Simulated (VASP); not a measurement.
Runs of VASP 6.6.1 on Si2W. The structure is that of space group I4/mmm (No. 139), or close to it. The cells are those of the table. 

```tsv
task	cell	cutoff (eV)	gap on the mesh (eV)	pressure (GPa)	largest force (eV/Å)
single point	a = 4.608 Å, angles 138.6, 138.6, 59.9°, 3 atoms	520	none	-11.2	0.35
single point	a = 4.616 Å, angles 139.3, 139.3, 58.9°, 3 atoms	520	none	-7.7	0.32
single point	a = 4.582 Å, angles 139.0, 139.0, 59.4°, 3 atoms	520	none	(a)	0.29
electric field gradients	a = 4.616 Å, angles 139.3, 139.3, 58.9°, 3 atoms	400	none	-7.7	0.32
electric field gradients	a = 4.455 Å, angles 138.6, 138.6, 59.9°, 3 atoms	520	none	12.6	0.14
single point	a = 4.533 Å, angles 138.6, 138.6, 59.9°, 3 atoms	520	none	-1.0	0.25
```

Alike in all rows: level PBEsol; potentials or basis VASP PAW PBE potentials, release 64 (Si, W_sv); no spin polarisation; k mesh 18 × 18 × 18; smearing fermi-dirac 0.03 eV.

Q: Estimate the missing entries.

A: (a) -5.6.

Caveats: the PAW data sets were made with another functional, which shifts forces and pressure a little; spin-orbit coupling is left out, which moves the levels of the heavy elements; the stress differs along the axes, from -15 to -4 GPa (at least some runs); the cell stands under tension (at least some runs); the stress differs along the axes, from -10 to -3 GPa (at least some runs); the cell stands under pressure (at least some runs).

A k mesh can miss the band edges, and the runs leave out spin-orbit coupling on W.

A gap of «none» marks levels without a gap at the run's occupations.

Timing: 6 timed runs behind this (inputs of 3 atoms) took 6.6 to 13 min of wall time each (median 11 min), on one MPI rank of various AMD EPYC and Intel Xeon processors. Launch command: `mpirun -np 1 vasp_std > vasp.out`. The hosts were shared, so the times are rough.
